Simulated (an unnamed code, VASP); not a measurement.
Two plane-wave programs on Ca

```
Ca
1.0
     3.85325    0.00000    0.00000
    -1.92662    3.33701    0.00000
     0.00000    0.00000    6.33468
Ca
2
Direct
  0.33333 0.66667 0.25000
  0.66667 0.33333 0.75000
```

Alike in both runs: task single point; functional PBE; k mesh 11 × 11 × 6; occupations fermi-dirac, width 0.1 eV; no spin polarisation.

|  | VASP | unnamed code |
| --- | --- | --- |
| version | VASP 6.6.1 | unnamed code |
| potentials or method | VASP PAW PBE potentials, release 64 (Ca_sv) | plane waves (420 eV) with PAW, scalar-relativistic |
| plane-wave cutoff (eV) | 520 | 420 |
| valence electrons in the cell | 20 | 20 |

```csv
,VASP,unnamed code,unnamed code less VASP
pressure (GPa),0.8,0.8,-0.01
```

Time and hardware:

- unnamed code: 3.1 s of wall time on 1 thread of an Intel Xeon Platinum 8259CL (Skylake/Cascade Lake), started by `dft run input.yaml --threads 1 --pin off --max-ram 3584MiB --backend cpu --events-out ev --progress --plain --runs-dir out`.

Each run was timed once on a host shared with other jobs, which can slow it. A time includes anything else that the run computed. The unnamed code was a development build. These times show the scale of the cost.
